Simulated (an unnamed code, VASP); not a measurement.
# MgO: VASP beside the unnamed code

The input INCAR:

```
SYSTEM = MgO
PREC = Accurate
ENCUT = 520
EDIFF = 1E-6
ISMEAR = 0
SIGMA = 0.05
LREAL = .FALSE.
LASPH = .TRUE.
NELM = 60
ALGO = Normal
ISIF = 2
LWAVE = .FALSE.
LCHARG = .FALSE.
GGA = PS
NBANDS = 36
```

Contents of KPOINTS:

```
Automatic mesh
0
G
  9 9 2
  0 0 0
```

POSCAR

```
MgO
1.0
    2.1075959645     -2.1075959645      0.0000000000
    2.1075959645      0.0000000000     -2.1075959645
    9.7179284547      9.2964092618      8.8748900689
Mg O
6 6
Direct
    1.0000000000     -0.0680132266      0.3400661328
    0.3333333333      0.2955482075      0.1889256293
    0.6666666667      0.5684253394      0.4912066363
    1.0000000000      0.8413024714      0.7934876432
    0.3333333333      0.2048639054      0.6423471398
    0.6666666667      0.6591096415      0.0377851259
    0.6666666667      0.6137674905      0.2644958811
    0.0000000000     -0.0226710755      0.1133553776
    0.3333333333      0.2502060564      0.4156363846
    0.6666666667      0.5230831884      0.7179173915
    1.0000000000      0.8866446224      0.5667768880
    0.3333333333      0.1595217543      0.8690578950
```

Input for the unnamed code:

```yaml
crystal:
  lattice:
    - [2.1075959645, -2.1075959645, 0.0]
    - [2.1075959645, 0.0, -2.1075959645]
    - [9.7179284547, 9.2964092618, 8.8748900689]
  atoms:
    - { symbol: Mg, position: [1.0, -0.0680132266, 0.3400661328] }
    - { symbol: Mg, position: [0.3333333333, 0.2955482075, 0.1889256293] }
    - { symbol: Mg, position: [0.6666666667, 0.5684253394, 0.4912066363] }
    - { symbol: Mg, position: [1.0, 0.8413024714, 0.7934876432] }
    - { symbol: Mg, position: [0.3333333333, 0.2048639054, 0.6423471398] }
    - { symbol: Mg, position: [0.6666666667, 0.6591096415, 0.0377851259] }
    - { symbol: O, position: [0.6666666667, 0.6137674905, 0.2644958811] }
    - { symbol: O, position: [0.0, -0.0226710755, 0.1133553776] }
    - { symbol: O, position: [0.3333333333, 0.2502060564, 0.4156363846] }
    - { symbol: O, position: [0.6666666667, 0.5230831884, 0.7179173915] }
    - { symbol: O, position: [1.0, 0.8866446224, 0.566776888] }
    - { symbol: O, position: [0.3333333333, 0.1595217543, 0.869057895] }
basis:
  ecutwfc: 520.0
kpoints:
  mp_grid: { grid: [9, 9, 2] }
hamiltonian:
  xc: pbesol
  pseudopotentials: { kind: paw, paw: { folder: soft_1 } }
scf:
  occupations: { method: gaussian, width: 0.05 }
output:
  forces: true
  stress: true
  eigenvalues: true
```

Alike in both runs: task single point; functional PBEsol; k mesh 9 × 9 × 2; occupations gaussian, width 0.05 eV; no spin polarisation.

```csv
,VASP,unnamed code
version,VASP 6.6.1,unnamed code
potentials or method,"VASP PAW PBE potentials, release 64 (Mg, O)","scalar-relativistic, plane waves, PAW"
plane-wave cutoff (eV),520,520
valence electrons in the cell,48,96
```

|  | VASP | unnamed code | unnamed code less VASP |
| --- | --- | --- | --- |
| gap on the k mesh at the Fermi level (eV) | none | none | - |
| pressure (GPa) | -1.7 | -1.2 | +0.52 |
| traceless stress, the component that is largest in VASP (GPa) | -3.87 | -3.88 | -0.010 |
| rms of the force components (eV/Å) | 0.561 | 0.565 | +0.0041 |

VASP's potentials were made for PBE, not for PBEsol, and the unnamed code warns of the same on its side. Atom by atom the forces differ by 0.006 eV/Å (rms over components). A gap of «none» marks a metal or a gap that the smearing closes. With one functional, cell and mesh, what is left measures potentials, basis and numerics. VASP's potentials hold 48 valence electrons a cell and the unnamed code's 96, so a difference there can come from the potentials and not from the codes.

How long it took:

|  | VASP | unnamed code |
| --- | --- | --- |
| wall time | not given | 101 s |
| run on | 1 core | 2 threads |
| processor | Intel Xeon 6975P-C (Granite Rapids) | Arm Neoverse N1 |
| launch command | `mpirun -np 1 vasp_std > vasp.out` | `dft run input.yaml --threads 2 --pin off --max-ram 4096MiB --backend cpu --events-out ev --progress --plain --runs-dir out` |

Each time is that of a single run on a shared host, so it is rough. A time includes anything else that the run computed. The unnamed code was a development build. These times show the scale of the cost.
